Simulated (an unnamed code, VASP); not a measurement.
SnO2: VASP beside the unnamed code

POSCAR

```
SnO2
1.0
   -0.0138073950      2.5334669704      2.5334669704
    2.5334669704     -0.0138073950      2.5334669704
    2.5196595754      2.5196595754      0.0000000000
Sn O
1 2
Direct
    0.0000000000      0.0000000000      0.0000000000
    0.2502981892      0.2502981892      0.2497018108
    0.7497018108      0.7497018108      0.7502981892
```

File INCAR.step1:

```
PREC     = Accurate       # precision mode
ENCUT    = 1480           # plane-wave cutoff, eV
ISMEAR   = 0              # smearing method
SIGMA    = 0.01           # smearing width, eV
LREAL    = F              # projectors in reciprocal space
LASPH    = T              # aspherical terms in the spheres
NELM     = 120            # most SCF steps
NBANDS   = 20             # bands
GGA      = PE             # functional
ALGO     = Normal         # electronic algorithm
EDIFF    = 1E-5           # SCF threshold, eV
LWAVE    = T              # write WAVECAR
LCHARG   = F              # write CHGCAR
GGA_COMPAT= F
```

File INCAR.step2:

```
PREC     = Accurate       # precision mode
ENCUT    = 1480           # plane-wave cutoff, eV
EDIFF    = 1E-6           # SCF threshold, eV
ISMEAR   = 0              # smearing method
SIGMA    = 0.01           # smearing width, eV
LREAL    = F              # projectors in reciprocal space
LASPH    = T              # aspherical terms in the spheres
NELM     = 120            # most SCF steps
ALGO     = Normal         # electronic algorithm
ISIF     = 2              # what is computed and relaxed
LWAVE    = F              # write WAVECAR
LCHARG   = F              # write CHGCAR
METAGGA  = R2SCAN         # meta-GGA
LMIXTAU  = T            
NBANDS   = 20             # bands
ISTART   = 1            
GGA_COMPAT= F
```

Contents of KPOINTS:

```
Automatic mesh
0
Gamma
  8 8 8
```

Input for the unnamed code:

```yaml
crystal:
  lattice:
    - [-0.013807395, 2.5334669704, 2.5334669704]
    - [2.5334669704, -0.013807395, 2.5334669704]
    - [2.5196595754, 2.5196595754, 0.0]
  atoms:
    - { symbol: Sn, position: [0.0, 0.0, 0.0] }
    - { symbol: O, position: [0.2502981892, 0.2502981892, 0.2497018108] }
    - { symbol: O, position: [0.7497018108, 0.7497018108, 0.7502981892] }
kpoints:
  mp_grid: { grid: [8, 8, 8] }
  band_path:
    path:
      - [0.0, 0.0, 0.0]
      - [0.5, 0.0, 0.5]
      - [0.625, 0.25, 0.625]
      - [0.375, 0.375, 0.75]
      - [0.5, 0.5, 0.5]
      - [0.5, 0.25, 0.75]
    npoints: 1
hamiltonian:
  xc: r2scan
scf:
  occupations: { method: fixed }
  n_extra_bands: 4
output:
  forces: true
  stress: true
  eigenvalues: true
```

Change from the starting cell: shear_xy strain -1.1%.

Alike in both runs: task single point; functional r2SCAN; k mesh 8 × 8 × 8; no spin polarisation.

|  | VASP | unnamed code |
| --- | --- | --- |
| version | VASP 6.6.1 | unnamed code |
| potentials or method | VASP PAW PBE potentials, release 64 (Sn_d, O_h) | plane waves, PAW |
| plane-wave cutoff (eV) | 1480 | 500 |
| occupations | gaussian, width 0.01 eV | fixed |
| valence electrons in the cell | 26 | 26 |

VASP gave:

| Item | Value |
| --- | --- |
| gap on the k mesh at the Fermi level (eV) | 0.86 |
| pressure (GPa) | 1.2 |
| traceless stress, the component that is largest in VASP (GPa) | 0.20 |

**Question.** What did the unnamed code give for the same quantities?

**Answer.** gap on the k mesh at the Fermi level (eV): 0.84; pressure (GPa): 0.0; traceless stress, the component that is largest in VASP (GPa): 0.19.

VASP's potentials were made for PBE, not for r2SCAN.
